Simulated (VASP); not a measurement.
Input of a VASP 6.6.1 run:

INCAR

```
SYSTEM = NaCmO2
PREC = Accurate
ENCUT = 520
EDIFF = 1E-7
ISMEAR = 0
SIGMA = 0.05
LREAL = .FALSE.
LASPH = .TRUE.
NELM = 150
ALGO = Normal
ISIF = 2
LWAVE = .FALSE.
LCHARG = .FALSE.
ISPIN = 2
MAGMOM = 0 7 0 0
LORBIT = 11
LMAXMIX = 6
LDAU = .TRUE.
LDAUTYPE = 2
LDAUL = -1 3 -1
LDAUU = 0 4 0
LDAUJ = 0 0 0
LDAUPRINT = 1
GGA = PE
NBANDS = 30
```

Contents of KPOINTS:

```
regular mesh
0
G
  6 6 6
  0 0 0
```

POSCAR

```
NaCmO2
1.0
    1.7647500994      1.0188789449      6.4067162855
   -1.7647500994      1.0188789449      6.4067162855
    0.0000000000     -2.0377578899      6.4067162855
Na Cm O
1 1 2
Direct
    0.5000000000      0.5000000000      0.5000000000
    0.0000000000      0.0000000000      0.0000000000
    0.2667000000      0.2667000000      0.2667000000
    0.7333000000      0.7333000000      0.7333000000
```

Potentials or basis: VASP PAW PBE potentials, release 64 (Na_pv, Cm, O).

Command:

```bash
$ cat potpaw_PBE.64/Na_pv/POTCAR potpaw_PBE.64/Cm/POTCAR potpaw_PBE.64/O/POTCAR > POTCAR
$ mpirun -np 1 vasp_std > vasp.out
```

(1) Predict the largest force.

(2) Estimate the pressure.

Results:

(1) 0.110 eV/Å.

(2) -3.0 GPa.

Caveat: the magnetic or orbital state may not be the lowest; the stress differs along the axes, from -10 to 1 GPa.

Run time: the PBE+U single point behind this (4 atoms in its input) needed 3.9 min (wall time) on one MPI rank of Intel Xeon 6975P-C (Granite Rapids). The host was shared with other jobs, which can slow a run.
